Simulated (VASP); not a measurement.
Set up this calculation in VASP 6.6.1, as the native input.

```yaml
Task: single point
Functional: PBE
Potentials_or_basis: VASP PAW PBE potentials, release 64 (Ru_pv)
Cutoff: 520 eV
k_mesh: 18 × 18 × 10
Occupations: gaussian, width 0.05 eV
Spin: no spin polarisation
Dipole_correction: no
Further_INCAR_settings: ALGO = Normal; EDIFF = 1e-06; NBANDS = 21
```

The structure of Ru lies in POSCAR:

```
Ru
1.0
    2.7197421150      0.0000000000      0.0000000000
   -1.3598710575      2.3553657633      0.0000000000
    0.0000000000      0.0000000000      4.2979655986
Ru
2
Direct
    0.3333333333      0.6666666667      0.7500000000
    0.6666666667      0.3333333333      0.2500000000
```

The input as run:

INCAR

```
PREC     = Accurate       # precision mode
ENCUT    = 520            # plane-wave cutoff, eV
EDIFF    = 1E-6           # SCF threshold, eV
ISMEAR   = 0              # smearing method
SIGMA    = 0.05           # smearing width, eV
LREAL    = False          # projectors in reciprocal space
LASPH    = True           # aspherical terms in the spheres
NELM     = 100            # most SCF steps
ALGO     = Normal         # electronic algorithm
ISIF     = 2              # what is computed and relaxed
LWAVE    = False          # write WAVECAR
LCHARG   = False          # write CHGCAR
GGA      = PE             # functional
NBANDS   = 21             # bands
```

KPOINTS

```
Automatic mesh
0
Gamma
  18 18 10
```

Potentials or basis: VASP PAW PBE potentials, release 64 (Ru_pv).

Launch:

```sh
$ cat potpaw_PBE.64/Ru_pv/POTCAR > POTCAR
$ mpirun -np 1 vasp_std > vasp.out
```

Results of the run:

```yaml
Pressure: -0.2 GPa
Band_gap_on_the_k_mesh: zero (bands 14 and 15 overlap by 3.07 eV)
```

It took 110 s on 1 thread of Intel(R) Xeon(R) Platinum 8259CL CPU @ 2.50GHz (Skylake/Cascade Lake), with other jobs on the host, peak memory 0.21 GiB.
